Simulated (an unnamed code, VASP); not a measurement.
ZrGa2S2 in VASP and in the unnamed code

INCAR

```
SYSTEM = ZrGa2S2
ALGO     = Normal         ! electronic algorithm
EDIFF    = 1E-6           ! SCF threshold, eV
EDIFFG   = -0.04          ! ionic threshold
ENCUT    = 600            ! plane-wave cutoff, eV
GGA      = PE             ! functional
IBRION   = 2              ! ionic algorithm
ISIF     = 3              ! what is computed and relaxed
ISMEAR   = 0              ! smearing method
LASPH    = .True.         ! aspherical terms in the spheres
LCHARG   = .False.        ! write CHGCAR
LREAL    = .False.        ! projectors in reciprocal space
LWAVE    = .False.        ! write WAVECAR
NELM     = 100            ! most SCF steps
NSW      = 90             ! ionic steps
PREC     = Accurate       ! precision mode
SIGMA    = 0.1            ! smearing width, eV
```

KPOINTS

```
k-points
0
Gamma
  4 4 4
  0 0 0
```

Contents of POSCAR:

```
ZrGa2S2
1.0
    4.4687096100      0.0000000000      0.0000000000
    0.0000000000      4.4687096100      0.0000000000
    0.0000000000      0.0000000000      5.8065813800
Zr Ga S
1 2 2
Direct
    0.0000000000      0.0000000000      0.0000000000
    0.5000000000      0.5000000000      0.2131151800
    0.5000000000      0.5000000000      0.7868848200
    0.5000000000      0.0000000000      0.0000000000
    0.0000000000      0.5000000000      0.0000000000
```

Input for the unnamed code:

```yaml
crystal:
  lattice:
    - [4.46870961, 0.0, 0.0]
    - [0.0, 4.46870961, 0.0]
    - [0.0, 0.0, 5.80658138]
  atoms:
    - { symbol: Zr, position: [0.0, 0.0, 0.0] }
    - { symbol: Ga, position: [0.5, 0.5, 0.21311518] }
    - { symbol: Ga, position: [0.5, 0.5, 0.78688482] }
    - { symbol: S, position: [0.5, 0.0, 0.0] }
    - { symbol: S, position: [0.0, 0.5, 0.0] }
basis:
  ecutwfc: 420
kpoints:
  mp_grid: { grid: [4, 4, 4] }
hamiltonian:
  xc: pbe
scf:
  occupations: { method: gaussian, width: 0.1 }
  lower_state_search: "off"
output:
  forces: true
  stress: true
  eigenvalues: true
relax:
  adjacent_minimum: "off"
  f_tol: 0.04
  max_steps: 70
  cell: { stress_tol: 0.4 }
```

Alike in both runs: task relaxation of cell and atoms; functional PBE; k mesh 4 × 4 × 4; occupations gaussian, width 0.1 eV; no spin polarisation.

```csv
,VASP,unnamed code
version,VASP 6.6.1,unnamed code
potentials or method,"VASP PAW PBE potentials, release 64 (Zr_sv, Ga_d, S), cutoff 600 eV","scalar-relativistic, plane waves, PAW"
valence electrons in the cell,50,50
```

```csv
,VASP,unnamed code,unnamed code less VASP
"gap on the k mesh at the Fermi level, each at its own relaxed structure (eV)",none,none,-
relaxed volume (Å³/atom),27.74,27.67,-0.075
relaxed length of the cell vector where the two differ most in proportion (Å),5.066,5.055,-0.0109
```

A gap of «none» marks a metal or a gap that the smearing closes.

Noted on VASP's run: the volume moved by over 15 %.

How long it took:

- unnamed code: 30 s of wall time on 1 thread of an Arm Neoverse V2, started by `dft run input.yaml --threads 1 --pin off --max-ram 2560MiB --backend cpu --events-out ev --progress --plain --runs-dir out`.

Each time is that of a single run on a shared host, so it is rough. The unnamed code's time covers its whole relaxation, of 7 steps. The unnamed code was a development build. These times show the scale of the cost.
